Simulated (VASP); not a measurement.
Write the native input for VASP 6.6.1 that does the following.

```yaml
Task: single point
Functional: PBE
Potentials_or_basis: VASP PAW PBE potentials, release 64 (Mg, O, S)
Cutoff: 520 eV
k_mesh: 5 × 5 × 1
Occupations: gaussian, width 0.05 eV
Spin: no spin polarisation
Dipole_correction: yes
Further_INCAR_settings: ALGO = Normal; EDIFF = 1e-06; NBANDS = 19; NELMDL = -8
```

The structure of Mg2SO2 (Periclase) lies in POSCAR:

```
Mg2SO2
1.0
    2.9818692963      0.0000000000      0.0000000000
    1.4909346481      2.5823745613      0.0000000000
    0.0000000000      0.0000000000     18.6520291278
Mg O S
2 2 1
Direct
    0.0000000000      0.0000000000      0.3458068801
    0.3333333333      0.3333333333      0.4763388489
    0.6666666667      0.6666666667      0.4110728645
    1.0000000000      1.0000000000      0.5416048334
    1.0000000000      1.0000000000      0.6541931199
```

One way to write it, as run:

INCAR

```
SYSTEM = Mg2SO2
PREC = Accurate
ENCUT = 520
EDIFF = 1E-6
ISMEAR = 0
SIGMA = 0.05
LREAL = .FALSE.
LASPH = .TRUE.
NELM = 120
ALGO = Normal
ISIF = 2
LWAVE = .FALSE.
LCHARG = .FALSE.
LDIPOL = .TRUE.
IDIPOL = 3
DIPOL = 0.5 0.5 0.486
GGA = PE
NBANDS = 19
GGA_COMPAT = .FALSE.
NELMDL = -8
```

KPOINTS

```
regular mesh
0
G
  5 5 1
  0 0 0
```

Potentials or basis: VASP PAW PBE potentials, release 64 (Mg, O, S).

Command:

```bash
$ cat potpaw_PBE.64/Mg/POTCAR potpaw_PBE.64/O/POTCAR potpaw_PBE.64/S/POTCAR > POTCAR
$ mpirun -np 1 vasp_std > vasp.out
```

Results of the run:

* Largest force: 3.506 eV/Å
* Band gap on the k mesh: zero (band 11 reaches 0.06 eV, above the bottom of band 12 at -0.44 eV)

Caveat: the k points lie up to 0.49 Å⁻¹ apart.

It took 19 s on 1 thread of Intel(R) Xeon(R) 6975P-C (Granite Rapids), on a shared host, peak memory 0.26 GiB.
